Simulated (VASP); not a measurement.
# Sr (P6_3/mmc) in VASP: single point with r2SCAN

Aim: the single point of Sr with r2SCAN.

Everything below comes from runs of VASP 6.6.1. Logs are shortened: lines on timing, memory, paths and dates and some standing lists are left out, and cuts for length are marked.

## Step 1: The cell of the first run

The structure is hexagonal, space group P6_3/mmc (No. 194). Conventional cell: a = 4.312 Å, b = 4.312 Å, c = 7.105 Å, α = 90.00°, β = 90.00°, γ = 120.00°. Within 5.7 Å of Sr (site symmetry -6m2) lie 12 Sr at 4.31 to 4.34 Å.

This isn't the form of Sr at room conditions, which is fcc.

## Step 2: Single point, r2SCAN

Input file POSCAR:

```
Sr
1.0
    4.3118824932      0.0000000000      0.0000000000
   -2.1559412466      3.7341997773      0.0000000000
    0.0000000000      0.0000000000      7.1052994206
Sr
2
Direct
    0.3333333333      0.6666666667      0.2500000000
    0.6666666667      0.3333333333      0.7500000000
```

Input file INCAR.step1:

```
  ALGO = Normal
  EDIFF = 1E-5
  ENCUT = 550
  GGA = PE
  GGA_COMPAT = F
  ISMEAR = -1
  LASPH = T
  LCHARG = F
  LREAL = F
  LWAVE = T
  NBANDS = 17
  NELM = 120
  PREC = Accurate
  SIGMA = 0.1
```

Input file INCAR.step2:

```
  ALGO = Normal
  EDIFF = 1E-6
  ENCUT = 550
  GGA_COMPAT = F
  ISIF = 2
  ISMEAR = -1
  ISTART = 1
  LASPH = T
  LCHARG = F
  LMIXTAU = T
  LREAL = F
  LWAVE = F
  METAGGA = R2SCAN
  NBANDS = 17
  NELM = 120
  PREC = Accurate
  SIGMA = 0.1
```

Input file KPOINTS:

```
k-points
0
Gamma
  10 10 6
```

Potentials or basis: VASP PAW PBE potentials, release 64 (Sr_sv).

Launch:

```bash
cat potpaw_PBE.64/Sr_sv/POTCAR > POTCAR
cp INCAR.step1 INCAR
mpirun -np 1 vasp_std > vasp.out
cp INCAR.step2 INCAR
mpirun -np 1 vasp_std > vasp.out
```

OUTCAR:

```text
EDIFF = 1E-6
   ENCUT = 550
   ISIF = 2
   ISMEAR = -1
   ISTART = 1
   LASPH = T
   LREAL = F
   METAGGA = R2SCAN
   NELM = 120
   PREC = Accurate

 ion  position               nearest neighbor table
   1  0.333  0.667  0.250-   2 4.34   2 4.34   2 4.34   2 4.34   2 4.34   2 4.34
   2  0.667  0.333  0.750-   1 4.34   1 4.34   1 4.34   1 4.34   1 4.34   1 4.34

  LATTYP: Found a hexagonal cell.
 ALAT       =     4.3118824932
 C/A-ratio  =     1.6478416172

  Lattice vectors:

 A1 = (   4.3118824932,   0.0000000000,   0.0000000000)
 A2 = (  -2.1559412466,   3.7341997773,   0.0000000000)
 A3 = (   0.0000000000,   0.0000000000,   7.1052994206)

Analysis of symmetry for initial positions (statically):
=====================================================================
 Subroutine PRICEL returns:
 Original cell was already a primitive cell.

 Routine SETGRP: Setting up the symmetry group for a
 hexagonal supercell.

 Subroutine GETGRP returns: Found 24 space group operations
 (whereof 12 operations were pure point group operations)
 out of a pool of 24 trial point group operations.

The static configuration has the point symmetry D_3d.
 The point group associated with its full space group is D_6h.

Analysis of symmetry for dynamics (positions and initial velocities):
=====================================================================
 Subroutine PRICEL returns:
 Original cell was already a primitive cell.

 Routine SETGRP: Setting up the symmetry group for a
 hexagonal supercell.

 Subroutine GETGRP returns: Found 24 space group operations
 (whereof 12 operations were pure point group operations)
 out of a pool of 24 trial point group operations.

The dynamic configuration has the point symmetry D_3d.
 The point group associated with its full space group is D_6h.

 Subroutine INISYM returns: Found 24 space group operations
 (whereof 12 operations are pure point group operations),
 and found     1 'primitive' translations

----------------------------------------------------------------------------------------

                                     Primitive cell

  volume of cell :     114.4055

  direct lattice vectors                    reciprocal lattice vectors
     4.311882493  0.000000000  0.000000000     0.231917266  0.133897496  0.000000000
    -2.155941247  3.734199777  0.000000000     0.000000000  0.267794992  0.000000000
     0.000000000  0.000000000  7.105299421     0.000000000  0.000000000  0.140740022

  length of vectors
     4.311882493  4.311882493  7.105299421     0.267794992  0.267794992  0.140740022

  position of ions in fractional coordinates (direct lattice)
     0.333333333  0.666666667  0.250000000
     0.666666667  0.333333333  0.750000000

  ion indices of the primitive-cell ions
   primitive index   ion index
                 1           1
                 2           2

----------------------------------------------------------------------------------------

 KPOINTS: k-points

Automatic generation of k-mesh.
 Grid dimensions read from file:
 generate k-points for:   10   10    6

 Generating k-lattice:

  Cartesian coordinates                     Fractional coordinates (reciprocal lattice)
     0.023191727  0.013389750  0.000000000     0.100000000  0.000000000  0.000000000
     0.000000000  0.026779499  0.000000000     0.000000000  0.100000000  0.000000000
     0.000000000  0.000000000  0.023456670     0.000000000  0.000000000  0.166666667

  Length of vectors
     0.026779499  0.026779499  0.023456670

  Shift w.r.t. Gamma in fractional coordinates (k-lattice)
     0.000000000  0.000000000  0.000000000

 Subroutine IBZKPT returns following result:
 ===========================================

 Found     56 irreducible k-points:

 Following reciprocal coordinates:
            Coordinates               Weight
  0.000000  0.000000  0.000000      1.000000
  0.100000 -0.000000  0.000000      6.000000
  0.200000 -0.000000  0.000000      6.000000
  0.300000 -0.000000  0.000000      6.000000
  0.400000  0.000000  0.000000      6.000000
  0.500000 -0.000000  0.000000      3.000000
[... 16 lines left out ...]
  0.300000  0.100000  0.166667     24.000000
  0.400000  0.100000  0.166667     24.000000
 [... further k-points ...]
   k-points           NKPTS =     56   k-points in BZ     NKDIM =     56   number of bands    NBANDS=     17
   number of dos      NEDOS =    301   number of ions     NIONS =      2
   total plane-waves  NPLWV =  69984
   dimension x,y,z NGX =    36 NGY =   36 NGZ =   54
   dimension x,y,z NGXF=    72 NGYF=   72 NGZF=  108
   ions per type =               2
   NGX,Y,Z   is equivalent  to a cutoff of  13.88, 13.88, 12.63 a.u.
   NGXF,Y,Z  is equivalent  to a cutoff of  27.76, 27.76, 25.27 a.u.
 SYSTEM =  unknown system
   PREC   = accura    normal or accurate (medium, high low for compatibility)
   ISTART =      1    job   : 0-new  1-cont  2-samecut
   ICHARG =      0    charge: 1-file 2-atom 10-const
   ISPIN  =      1    spin polarized calculation?
   LNONCOLLINEAR =      F non collinear calculations
   LSORBIT =      F    spin-orbit coupling
   LASPH  =      T    aspherical Exc in radial PAW
   ENCUT  =  550.0 eV  40.42 Ry    6.36 a.u.   8.25  8.25 13.59*2*pi/ulx,y,z
   NELM   =    120;   NELMIN=  2; NELMDL=  0     # of ELM steps
   EDIFF  = 0.1E-05   stopping-criterion for ELM
   LREAL  =      F    real-space projection
   EDIFFG = 0.1E-04   stopping-criterion for IOM
   NSW    =      0    number of steps for IOM
   IBRION =     -1    ionic relax: 0-MD 1-quasi-New 2-CG
   NFREE  =      0    steps in history (QN), initial steepest desc. (CG)
   ISIF   =      2    stress and relaxation
   ISYM   =      2    0-nonsym 1-usesym 2-fastsym
   POTIM  = 0.5000    time-step for ionic-motion
   TEBEG  =    0.0;   TEEND  =   0.0 temperature during run
   PSTRESS=    0.0 pullay stress
   NELECT =      20.0000    total number of electrons
   NUPDOWN=      -1.0000    fix difference up-down
   EMIN   =  10.00;   EMAX   =-10.00  energy-range for DOS
   EFERMI =   0.00;   METHOD = LEGACY
   ISMEAR =    -1;   SIGMA  =   0.10  broadening in eV -4-tet -1-fermi 0-gaus
   EFERMI_NEDOS =   21; number of points for ismear=-14 and -15
   IALGO  =     38    algorithm
   IMIX   =      4    mixing-type and parameters
     AMIX     =   0.40;   BMIX     =  1.00
     AMIX_MAG =   1.60;   BMIX_MAG =  1.00
  volume/ion in A,a.u.               =      57.20       386.02
  Fermi-wavevector in a.u.,A,eV,Ry     =   0.915382  1.729822 11.400660  0.837925
  Thomas-Fermi vector in A             =   2.040117
   LORBIT       =      0    0 simple, 1 ext, 2 COOP (PROOUT), +10 PAW based schemes
   METAGGA = R2SCAN    functional components
   LHFCALC =     F    Hartree Fock is set to
   AEXX    =    0.0000 exact exchange contribution
   IVDW    =     0    specifies the selected vdW correction
   LEPSILON=     F    determine dielectric tensor
   LRPA    =     F    only Hartree local field effects (RPA)
 non-spin polarized calculation
  energy-cutoff  :      550.00
  volume of cell :      114.41
 maximum number of plane-waves:      3386
 NGX is ok and might be reduce to    36

 number of electron      20.0000000 magnetization

 Free energy of the ion-electron system (eV)
  ---------------------------------------------------
  ext. energy  EPLUGINS =         0.00000000
  ---------------------------------------------------
  free energy    TOTEN  =       -30.23334653 eV

  energy without entropy =      -30.14698985  energy(sigma->0) =      -30.19016819

 E-fermi :   1.4796     XC(G=0):  -7.6698

 val. band max:        1.4758898474   @ k =   0.3000  -0.0000   0.0000
 cond. band min:       1.4823245595   @ k =   0.3000   0.2000   0.1667
 fundamental gap:      0.0064347121
 Fermi energy:         1.4795518121

 k-point     1 :       0.0000    0.0000    0.0000
  band No.  band energies     occupation
      1     -36.6168      2.00000
      2     -36.6047      2.00000
      3     -18.0507      2.00000
      4     -17.9073      2.00000
      5     -17.9073      2.00000
      6     -17.8842      2.00000
[... 9 lines left out ...]
     16       4.5012      0.00000
     17       5.0659      0.00000

 k-point     2 :       0.1000   -0.0000    0.0000
  band No.  band energies     occupation
      1     -36.6157      2.00000
      2     -36.6041      2.00000
      3     -18.0450      2.00000
      4     -17.9206      2.00000
      5     -17.9114      2.00000
      6     -17.8980      2.00000
[... 9 lines left out ...]
     16       4.6398      0.00000
     17       4.7822      0.00000

 k-point     3 :       0.2000   -0.0000    0.0000
  band No.  band energies     occupation
      1     -36.6128      2.00000
      2     -36.6027      2.00000
      3     -18.0291      2.00000
      4     -17.9558      2.00000
      5     -17.9335      2.00000
      6     -17.9220      2.00000
[... 9 lines left out ...]
     16       4.5946      0.00000
     17       4.6532      0.00000

 k-point     4 :       0.3000   -0.0000    0.0000
  band No.  band energies     occupation
      1     -36.6089      2.00000
      2     -36.6011      2.00000
      3     -18.0067      2.00000
      4     -17.9996      2.00000
      5     -17.9759      2.00000
      6     -17.9346      2.00000
[... 9 lines left out ...]
     16       5.1090      0.00000
     17       5.2080      0.00000

 k-point     5 :       0.4000    0.0000    0.0000
  band No.  band energies     occupation
      1     -36.6055      2.00000
      2     -36.6001      2.00000
      3     -18.0351      2.00000
      4     -18.0093      2.00000
      5     -17.9837      2.00000
      6     -17.9445      2.00000
[... 9 lines left out ...]
     16       5.6423      0.00000
     17       6.0118      0.00000

 k-point     6 :       0.5000   -0.0000    0.0000
  band No.  band energies     occupation
      1     -36.6040      2.00000
      2     -36.6000      2.00000
      3     -18.0487      2.00000
      4     -18.0219      2.00000
      5     -17.9721      2.00000
      6     -17.9483      2.00000
[... 9 lines left out ...]
     16       6.0356      0.00000
     17       6.6758      0.00000

 k-point     7 :       0.1000    0.1000    0.0000
  band No.  band energies     occupation
      1     -36.6137      2.00000
      2     -36.6031      2.00000
      3     -18.0342      2.00000
      4     -17.9420      2.00000
      5     -17.9299      2.00000
      6     -17.9123      2.00000
[... 9 lines left out ...]
     16       4.5053      0.00000
     17       4.6292      0.00000

 k-point     8 :       0.2000    0.1000    0.0000
  band No.  band energies     occupation
      1     -36.6103      2.00000
      2     -36.6016      2.00000
      3     -18.0149      2.00000
      4     -17.9783      2.00000
      5     -17.9642      2.00000
      6     -17.9287      2.00000
[... 9 lines left out ...]
     16       4.8173      0.00000
     17       5.0085      0.00000
[... 203 lines left out ...]
      1     -36.6051      2.00000
      2     -36.6005      2.00000
      3     -18.0410      2.00000
      4     -18.0164      2.00000
      5     -17.9704      2.00000
      6     -17.9420      2.00000
[... 9 lines left out ...]
     16       5.5895      0.00000
     17       5.7729      0.00000

 k-point    20 :       0.5000   -0.0000    0.1667
  band No.  band energies     occupation
      1     -36.6037      2.00000
      2     -36.6002      2.00000
      3     -18.0533      2.00000
      4     -18.0287      2.00000
      5     -17.9619      2.00000
      6     -17.9457      2.00000
[... 9 lines left out ...]
     16       5.9442      0.00000
     17       6.0549      0.00000

 k-point    21 :       0.1000    0.1000    0.1667
  band No.  band energies     occupation
      1     -36.6130      2.00000
      2     -36.6038      2.00000
      3     -18.0261      2.00000
      4     -17.9388      2.00000
      5     -17.9323      2.00000
      6     -17.9143      2.00000
[... 9 lines left out ...]
     16       4.6396      0.00000
     17       4.9127      0.00000

 k-point    22 :       0.2000    0.1000    0.1667
  band No.  band energies     occupation
      1     -36.6097      2.00000
      2     -36.6022      2.00000
      3     -18.0147      2.00000
      4     -17.9727      2.00000
      5     -17.9648      2.00000
      6     -17.9289      2.00000
[... 9 lines left out ...]
     16       4.8388      0.00000
     17       5.1195      0.00000

 k-point    23 :       0.3000    0.1000    0.1667
  band No.  band energies     occupation
      1     -36.6062      2.00000
      2     -36.6008      2.00000
      3     -18.0254      2.00000
      4     -18.0037      2.00000
      5     -17.9742      2.00000
      6     -17.9433      2.00000
[... 9 lines left out ...]
     16       5.2171      0.00000
     17       5.6842      0.00000

 k-point    24 :       0.4000    0.1000    0.1667
  band No.  band energies     occupation
      1     -36.6037      2.00000
      2     -36.6002      2.00000
      3     -18.0458      2.00000
      4     -18.0222      2.00000
      5     -17.9650      2.00000
      6     -17.9493      2.00000
[... 9 lines left out ...]
     16       5.6579      0.00000
     17       5.9608      0.00000

 [... further k-points ...]

------------------------ aborting loop because EDIFF is reached ----------------------------------------

  FORCE on cell =-STRESS in cart. coord.  units (eV):
  Direction    XX          YY          ZZ          XY          YZ          ZX
  --------------------------------------------------------------------------------------
  -------------------------------------------------------------------------------------
  Total        0.0091087      0.0091087      0.0116418      0.0000000     -0.0000000      0.0000000
  in kB        0.1275621      0.1275621      0.1630361      0.0000000     -0.0000000      0.0000000
  external PRESSURE =       0.1393867 kB  Pullay stress =       0.0000000 kB

 VOLUME and BASIS-vectors are now :
 -----------------------------------------------------------------------------
  energy-cutoff  :      550.00
  volume of cell :      114.41
      direct lattice vectors                 reciprocal lattice vectors
     4.311882493  0.000000000  0.000000000     0.231917266  0.133897496  0.000000000
    -2.155941247  3.734199777  0.000000000     0.000000000  0.267794992  0.000000000
     0.000000000  0.000000000  7.105299421     0.000000000  0.000000000  0.140740022

 POSITION                                       TOTAL-FORCE (eV/Angst)
 -----------------------------------------------------------------------------------
     -0.00000      2.48947      1.77632        -0.000000      0.000000      0.000000
      2.15594      1.24473      5.32897         0.000000      0.000000      0.000000
 -----------------------------------------------------------------------------------
    total drift:                               -0.000000      0.000000     -0.000000

  FREE ENERGIE OF THE ION-ELECTRON SYSTEM (eV)
  ---------------------------------------------------
  free  energy   TOTEN  =       -30.2333465301 eV

  energy  without entropy=      -30.1469898483  energy(sigma->0) =      -30.19016819
```

Wall time 8.1 min (1 thread of Intel Xeon 8481C, shared host); peak memory 0.34 GiB.

What came out:

| Quantity | Value |
| --- | --- |
| Free energy | -30.2333 eV |
| Pressure | 0.0 GPa |
| Band gap on the k mesh | zero (bands 10 and 11 overlap by 0.29 eV) |

Caveat: the PAW data sets were made with another functional, which shifts forces and pressure a little.
